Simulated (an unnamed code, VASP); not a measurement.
**One calculation of AlBSb2, two programs**

```
B Sb Al
1.0
     4.00648    0.00000    0.00000
     0.00000    4.00648    0.00000
     0.00000    0.00000    5.88007
B Sb Al
1 2 1
Direct
  0.00000 0.00000 0.00000
  0.00000 0.50000 0.21485
  0.50000 0.00000 0.78515
  0.50000 0.50000 0.50000
```

Alike in both runs: task single point; functional r2SCAN; k mesh 6 × 6 × 4; occupations fermi-dirac, width 0.02 eV; no spin polarisation.

|  | VASP | unnamed code |
| --- | --- | --- |
| version | VASP 6.6.1 | unnamed code |
| potentials or method | VASP PAW PBE potentials, release 64 (B, Sb_d_GW, Al) | plane waves, PAW |
| plane-wave cutoff (eV) | 620 | 500 |
| valence electrons in the cell | 36 | 36 |

VASP gave:

```
pressure (GPa)                     : -0.1
rms of the force components (eV/Å) : 0.006
```

Problem. Which values does the unnamed code return?

Solution. Pressure (GPa): 0.0; rms of the force components (eV/Å): 0.001.

VASP's potentials were made for PBE, not for r2SCAN.

Spin-orbit coupling is off throughout.

How long it took:

- unnamed code: 9.8 s of wall time on 2 threads of an Arm Neoverse V1, started by `dft run input.yaml --threads 2 --pin off --max-ram 2764MiB --backend cpu --events-out ev --progress --plain --runs-dir out`.

Each time is that of a single run on a shared host, so it is rough. A run may also have computed things that aren't shown. The unnamed code was a development build. These times show the scale of the cost.
